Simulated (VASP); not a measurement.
Input of a VASP 6.6.1 run:

The input POSCAR:

```
MnS
1.0
    3.9998416730     -0.0000000001      0.0000000000
   -1.9999208364      3.4639645000      0.0000000000
    0.0000000000      0.0000000000      6.3555563023
Mn S
2 2
Direct
    0.3333333333      0.6666666667      0.0070008098
    0.6666666667      0.3333333333      0.5070001545
    0.3333333333      0.6666666667      0.3779995829
    0.6666666667      0.3333333333      0.8779994528
```

The input INCAR.step1:

```
SYSTEM = MnS
  PREC = Accurate
  ENCUT = 520
  EDIFF = 1E-5
  ISMEAR = 0
  SIGMA = 0.05
  LREAL = .False.
  LASPH = .True.
  NELM = 150
  ALGO = Normal
  ISIF = 2
  LWAVE = .True.
  LCHARG = .False.
  ISPIN = 2
  MAGMOM = 5 -5 0 0
  LORBIT = 11
  LMAXMIX = 4
  NBANDS = 31
  GGA = PE
  KPAR = 2
```

Contents of INCAR.step2:

```
SYSTEM = MnS
  PREC = Accurate
  ENCUT = 520
  EDIFF = 1E-6
  ISMEAR = 0
  SIGMA = 0.05
  LREAL = .False.
  LASPH = .True.
  NELM = 150
  ALGO = Normal
  ISIF = 2
  LWAVE = .False.
  LCHARG = .False.
  ISPIN = 2
  MAGMOM = 5 -5 0 0
  LORBIT = 11
  LMAXMIX = 4
  GGA = PE
  LHFCALC = .True.
  AEXX = 0.35
  HFSCREEN = 0.3
  PRECFOCK = Normal
  NBANDS = 31
  ISTART = 1
  KPAR = 2
```

Contents of KPOINTS:

```
Automatic mesh
0
Gamma
  4 4 2
  0 0 0
```

Potentials or basis: VASP PAW PBE potentials, release 64 (Mn_pv, S).

Launch:

```console
$ cat potpaw_PBE.64/Mn_pv/POTCAR potpaw_PBE.64/S/POTCAR > POTCAR
$ cp INCAR.step1 INCAR
$ mpirun -np 2 vasp_std > vasp.out
$ cp INCAR.step2 INCAR
$ mpirun -np 2 vasp_std > vasp.out
```

Estimate the largest force.

0.347 eV/Å.

Predict the site moments.

Mn +4.51, -4.51; S -0.02, +0.02 μB.

Predict the pressure.

2.3 GPa.

Estimate the net moment.

0.00 μB per cell.

Stress tensor (GPa, compression positive):
```
1.26 0.00 0.00
0.00 1.26 0.00
0.00 0.00 4.34
```

Caveat: the k points lie up to 0.49 Å⁻¹ apart; the antiferromagnetic order is the one typed at the start, and another may lie lower; the PAW data sets were made with another functional, which shifts forces and pressure a little.

Time and hardware: the VASP run behind this (4 atoms in its input) took 23 min of wall time on 2 MPI ranks of Intel Xeon Platinum 8259CL (Skylake/Cascade Lake). The host was shared with other jobs, which can slow a run.
